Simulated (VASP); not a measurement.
# Ir12S in VASP: single point with PBE+D3(BJ)

Aim: the single point of Ir12S with PBE+D3(BJ).

Everything below comes from runs of VASP 6.6.1. Logs are shortened: lines on timing, memory, paths and dates and some standing lists are left out, and cuts for length are marked.

## 1. The cell of the first run

The cell holds a slab with vacuum, 13 atoms: a = 5.431 Å, b = 5.431 Å, c = 21.001 Å, α = 90.00°, β = 90.00°, γ = 90.00°.

## 2. Single point, PBE+D3(BJ)

INCAR reads:

```
PREC = Accurate
ENCUT = 520
EDIFF = 1E-7
ISMEAR = 0
SIGMA = 0.1
LREAL = F
LASPH = T
NELM = 100
ALGO = Normal
ISIF = 2
LWAVE = F
LCHARG = T
LDIPOL = T
IDIPOL = 3
DIPOL = 0.5 0.5 0.297
GGA = PE
IVDW = 12
LELF = T
LVHAR = T
LVACPOTAV = T
NBANDS = 69
```

KPOINTS reads:

```
regular mesh
0
Gamma
  5 5 1
```

POSCAR reads:

```
Ir12S
1.0
    5.4309029918      0.0000000000      0.0000000000
    0.0000000000      5.4309029918      0.0000000000
    0.0000000000      0.0000000000     21.0013955423
Ir S
12 1
Direct
    0.2500000000      0.2500000000      0.1904635333
    0.2500000000      0.7500000000      0.1904635333
    0.7500000000      0.2500000000      0.1904635333
    0.7500000000      0.7500000000      0.1904635333
    0.0000000000      0.0000000000      0.2785823619
    0.0000000000      0.5000000000      0.2785823619
    0.5000000000      0.0000000000      0.2785823619
    0.5000000000      0.5000000000      0.2785823619
    0.2500000000      0.2500000000      0.3667087517
    0.2500000000      0.7500000000      0.3667087517
    0.7500000000      0.2500000000      0.3667087517
    0.7500000000      0.7500000000      0.3667087517
    0.3333333333      0.4166666667      0.5238411667
```

Potentials or basis: VASP PAW PBE potentials, release 64 (Ir, S).

Started as:

```bash
$ cat potpaw_PBE.64/Ir/POTCAR potpaw_PBE.64/S/POTCAR > POTCAR
$ mpirun -np 1 vasp_std > vasp.out
```

OUTCAR:

```text
PREC = Accurate
   ENCUT = 520
   EDIFF = 1E-7
   ISMEAR = 0
   LREAL = F
   LASPH = T
   NELM = 100
   ISIF = 2
   GGA = PE
   IVDW = 12
 IVDW          = 12

 ion  position               nearest neighbor table
   1  0.250  0.250  0.190-   5 2.67   6 2.67   7 2.67   8 2.67   2 2.72   3 2.72   2 2.72   3 2.72

   2  0.250  0.750  0.190-   5 2.67   6 2.67   7 2.67   8 2.67   1 2.72   4 2.72   1 2.72   4 2.72

   3  0.750  0.250  0.190-   5 2.67   6 2.67   7 2.67   8 2.67   1 2.72   4 2.72   4 2.72   1 2.72
[... 15 lines left out ...]
  11  0.750  0.250  0.367-   5 2.67   6 2.67   7 2.67   8 2.67   9 2.72  12 2.72  12 2.72   9 2.72

  12  0.750  0.750  0.367-   5 2.67   6 2.67   7 2.67   8 2.67  10 2.72  11 2.72  11 2.72  10 2.72

  13  0.333  0.417  0.524-

  LATTYP: Found a simple tetragonal cell.
 ALAT       =     5.4309029918
 C/A-ratio  =     3.8670172481

  Lattice vectors:

 A1 = (   5.4309029918,   0.0000000000,   0.0000000000)
 A2 = (   0.0000000000,   5.4309029918,   0.0000000000)
 A3 = (   0.0000000000,   0.0000000000,  21.0013955423)

Analysis of symmetry for initial positions (statically):
=====================================================================
 Subroutine PRICEL returns:
 Original cell was already a primitive cell.

 Routine SETGRP: Setting up the symmetry group for a
 simple tetragonal supercell.

 Subroutine GETGRP returns: Found  1 space group operations
 (whereof  1 operations were pure point group operations)
 out of a pool of 16 trial point group operations.

The static configuration has the point symmetry C_1 .

Analysis of symmetry for dynamics (positions and initial velocities):
=====================================================================
 Subroutine PRICEL returns:
 Original cell was already a primitive cell.

 Routine SETGRP: Setting up the symmetry group for a
 simple tetragonal supercell.

 Subroutine GETGRP returns: Found  1 space group operations
 (whereof  1 operations were pure point group operations)
 out of a pool of 16 trial point group operations.

The dynamic configuration has the point symmetry C_1 .

 Subroutine INISYM returns: Found  1 space group operations
 (whereof  1 operations are pure point group operations),
 and found     1 'primitive' translations

----------------------------------------------------------------------------------------

                                     Primitive cell

  volume of cell :     619.4300

  direct lattice vectors                    reciprocal lattice vectors
     5.430902992  0.000000000  0.000000000     0.184131442  0.000000000  0.000000000
     0.000000000  5.430902992  0.000000000     0.000000000  0.184131442  0.000000000
     0.000000000  0.000000000 21.001395542     0.000000000  0.000000000  0.047615883

  length of vectors
     5.430902992  5.430902992 21.001395542     0.184131442  0.184131442  0.047615883

  position of ions in fractional coordinates (direct lattice)
     0.250000000  0.250000000  0.190463533
     0.250000000  0.750000000  0.190463533
     0.750000000  0.250000000  0.190463533
     0.750000000  0.750000000  0.190463533
     0.000000000  0.000000000  0.278582362
     0.000000000  0.500000000  0.278582362
     0.500000000  0.000000000  0.278582362
     0.500000000  0.500000000  0.278582362
     0.250000000  0.250000000  0.366708752
     0.250000000  0.750000000  0.366708752
     0.750000000  0.250000000  0.366708752
     0.750000000  0.750000000  0.366708752
     0.333333333  0.416666667  0.523841167

  ion indices of the primitive-cell ions
   primitive index   ion index
                 1           1
                 2           2
                 3           3
                 4           4
                 5           5
                 6           6
                 7           7
                 8           8
                 9           9
                10          10
                11          11
                12          12
                13          13

----------------------------------------------------------------------------------------

 KPOINTS: regular mesh

Automatic generation of k-mesh.
 Grid dimensions read from file:
 generate k-points for:    5    5    1

 Generating k-lattice:

  Cartesian coordinates                     Fractional coordinates (reciprocal lattice)
     0.036826288  0.000000000  0.000000000     0.200000000  0.000000000  0.000000000
     0.000000000  0.036826288  0.000000000     0.000000000  0.200000000  0.000000000
     0.000000000  0.000000000  0.047615883     0.000000000  0.000000000  1.000000000

  Length of vectors
     0.036826288  0.036826288  0.047615883

  Shift w.r.t. Gamma in fractional coordinates (k-lattice)
     0.000000000  0.000000000  0.000000000

 Subroutine IBZKPT returns following result:
 ===========================================

 Found     13 irreducible k-points:

 Following reciprocal coordinates:
            Coordinates               Weight
  0.000000  0.000000  0.000000      1.000000
  0.200000  0.000000  0.000000      2.000000
  0.000000  0.200000  0.000000      2.000000
  0.400000  0.000000  0.000000      2.000000
  0.000000  0.400000  0.000000      2.000000
  0.200000  0.200000  0.000000      2.000000
 -0.200000  0.200000  0.000000      2.000000
  0.400000  0.200000  0.000000      2.000000
 -0.200000  0.400000  0.000000      2.000000
 -0.400000  0.200000  0.000000      2.000000
  0.200000  0.400000  0.000000      2.000000
  0.400000  0.400000  0.000000      2.000000
 -0.400000  0.400000  0.000000      2.000000
   k-points           NKPTS =     13   k-points in BZ     NKDIM =     13   number of bands    NBANDS=     69
   number of dos      NEDOS =    301   number of ions     NIONS =     13
   total plane-waves  NPLWV = 256000
   dimension x,y,z NGX =    40 NGY =   40 NGZ =  160
   dimension x,y,z NGXF=    80 NGYF=   80 NGZF=  320
   ions per type =              12   1
   NGX,Y,Z   is equivalent  to a cutoff of  12.24, 12.24, 12.67 a.u.
   NGXF,Y,Z  is equivalent  to a cutoff of  24.49, 24.49, 25.33 a.u.
 SYSTEM =  unknown system
   PREC   = accura    normal or accurate (medium, high low for compatibility)
   ISTART =      0    job   : 0-new  1-cont  2-samecut
   ICHARG =      2    charge: 1-file 2-atom 10-const
   ISPIN  =      1    spin polarized calculation?
   LNONCOLLINEAR =      F non collinear calculations
   LSORBIT =      F    spin-orbit coupling
   LASPH  =      T    aspherical Exc in radial PAW
   ENCUT  =  520.0 eV  38.22 Ry    6.18 a.u.  10.10 10.10 39.05*2*pi/ulx,y,z
   NELM   =    100;   NELMIN=  2; NELMDL= -5     # of ELM steps
   EDIFF  = 0.1E-06   stopping-criterion for ELM
   LREAL  =      F    real-space projection
   EDIFFG = 0.1E-05   stopping-criterion for IOM
   NSW    =      0    number of steps for IOM
   IBRION =     -1    ionic relax: 0-MD 1-quasi-New 2-CG
   NFREE  =      0    steps in history (QN), initial steepest desc. (CG)
   ISIF   =      2    stress and relaxation
   ISYM   =      2    0-nonsym 1-usesym 2-fastsym
   POTIM  = 0.5000    time-step for ionic-motion
   TEBEG  =    0.0;   TEEND  =   0.0 temperature during run
   PSTRESS=    0.0 pullay stress
   NELECT =     114.0000    total number of electrons
   NUPDOWN=      -1.0000    fix difference up-down
   EMIN   =  10.00;   EMAX   =-10.00  energy-range for DOS
   EFERMI =   0.00;   METHOD = LEGACY
   ISMEAR =     0;   SIGMA  =   0.10  broadening in eV -4-tet -1-fermi 0-gaus
   EFERMI_NEDOS =   21; number of points for ismear=-14 and -15
   IALGO  =     38    algorithm
   IMIX   =      4    mixing-type and parameters
     AMIX     =   0.40;   BMIX     =  1.00
     AMIX_MAG =   1.60;   BMIX_MAG =  1.00
  volume/ion in A,a.u.               =      47.65       321.55
  Fermi-wavevector in a.u.,A,eV,Ry     =   0.931206  1.759724 11.798215  0.867144
  Thomas-Fermi vector in A             =   2.057675
   LORBIT       =      0    0 simple, 1 ext, 2 COOP (PROOUT), +10 PAW based schemes
   GGA     = PE    functional components
   LHFCALC =     F    Hartree Fock is set to
   AEXX    =    0.0000 exact exchange contribution
   IVDW    =    12    specifies the selected vdW correction
   LEPSILON=     F    determine dielectric tensor
   LRPA    =     F    only Hartree local field effects (RPA)
 non-spin polarized calculation
 Gauss-broadening in eV      SIGMA  =   0.10
  energy-cutoff  :      520.00
  volume of cell :      619.43
 maximum number of plane-waves:     16712
   NGX = 21   NGY = 21   NGZ = 79

 dipolmoment           0.000000      0.000000     -0.193353 electrons x Angstroem

 number of electron     113.9999983 magnetization

 dipolmoment           0.000000      0.000000      0.231964 electrons x Angstroem

 Free energy of the ion-electron system (eV)
  ---------------------------------------------------
  ext. energy  EPLUGINS =         0.00000000
  ---------------------------------------------------
  free energy    TOTEN  =       -97.41737422 eV

  energy without entropy =      -97.33352008  energy(sigma->0) =      -97.37544715

 E-fermi :  -1.2209     XC(G=0):  -5.3068

 val. band max:       -1.2232749612   @ k =   0.0000   0.2000   0.0000
 cond. band min:      -1.1803514210   @ k =  -0.4000   0.4000   0.0000
 fundamental gap:      0.0429235402
 Fermi energy:        -1.2209025621

 k-point     1 :       0.0000    0.0000    0.0000
  band No.  band energies     occupation
      1     -11.6113      2.00000
      2     -11.1047      2.00000
      3      -8.6130      2.00000
      4      -8.6125      2.00000
      5      -8.5502      2.00000
      6      -8.3867      2.00000
[... 925 lines left out ...]
     68      -0.2266      0.00000
     69      -0.2131      0.00000

------------------------ aborting loop because EDIFF is reached ----------------------------------------

 Edisp (eV)   -5.61470

 E8    (eV) :    -2.7298

  FORCE on cell =-STRESS in cart. coord.  units (eV):
  Direction    XX          YY          ZZ          XY          YZ          ZX
  --------------------------------------------------------------------------------------
  -------------------------------------------------------------------------------------
  Total     -10.91962   -11.12301    -7.19106     0.01752    -0.12321    -0.13856
  in kB     -28.24398   -28.77006   -18.59993     0.04532    -0.31869    -0.35840
  external pressure =      -25.20 kB  Pullay stress =        0.00 kB

 VOLUME and BASIS-vectors are now :
 -----------------------------------------------------------------------------
  energy-cutoff  :      520.00
  volume of cell :      619.43
      direct lattice vectors                 reciprocal lattice vectors
     5.430902992  0.000000000  0.000000000     0.184131442  0.000000000  0.000000000
     0.000000000  5.430902992  0.000000000     0.000000000  0.184131442  0.000000000
     0.000000000  0.000000000 21.001395542     0.000000000  0.000000000  0.047615883

 POSITION                                       TOTAL-FORCE (eV/Angst)
 -----------------------------------------------------------------------------------
      1.35773      1.35773      4.00000        -0.014048     -0.023455      0.047487
      1.35773      4.07318      4.00000        -0.007025      0.018106     -0.010966
      4.07318      1.35773      4.00000         0.006507      0.001706     -0.065916
      4.07318      4.07318      4.00000        -0.011806     -0.027072     -0.120094
      0.00000      0.00000      5.85062         0.081368      0.047071      0.233974
      0.00000      2.71545      5.85062         0.062804     -0.028936     -0.009750
      2.71545      0.00000      5.85062        -0.065269      0.041799      0.074061
      2.71545      2.71545      5.85062        -0.048512     -0.024933     -0.118176
      1.35773      1.35773      7.70140         0.073816      0.155807      1.199877
      1.35773      4.07318      7.70140         0.018204     -0.115946      0.549617
      4.07318      1.35773      7.70140        -0.038623      0.001604      0.274170
      4.07318      4.07318      7.70140        -0.002637      0.006184      0.147193
      1.81030      2.26288     11.00140        -0.054780     -0.051934     -2.201477
 -----------------------------------------------------------------------------------
    total drift:                               -0.000125      0.000230     -0.000309

  FREE ENERGIE OF THE ION-ELECTRON SYSTEM (eV)
  ---------------------------------------------------
  free  energy   TOTEN  =      -103.0320698398 eV

  energy  without entropy=     -102.9482156956  energy(sigma->0) =     -102.99014277

 vacuum level on the upper side and lower side of the slab         5.495         4.072
```

Wall time 33 min (1 thread of Intel Xeon Platinum 8488C (Sapphire Rapids), shared host); peak memory 0.79 GiB.

What came out:

```
Free energy                : -103.0321 eV
Largest force              : 2.203 eV/Å
Band gap on the k mesh     : zero (bands 57 and 58 overlap by 1.04 eV)
Dispersion energy per atom : -0.432 eV
```

Forces in eV/Å, atoms in the order of the input:
```
Ir  -0.014 -0.023  0.047
Ir  -0.007  0.018 -0.011
Ir   0.007  0.002 -0.066
Ir  -0.012 -0.027 -0.120
Ir   0.081  0.047  0.234
Ir   0.063 -0.029 -0.010
Ir  -0.065  0.042  0.074
Ir  -0.049 -0.025 -0.118
Ir   0.074  0.156  1.200
Ir   0.018 -0.116  0.550
Ir  -0.039  0.002  0.274
Ir  -0.003  0.006  0.147
S   -0.055 -0.052 -2.201
```

Caveat: spin-orbit coupling is left out, which moves the levels of the heavy elements.

The gap in the log of VASP goes by the Fermi energy; the results here count the filled bands.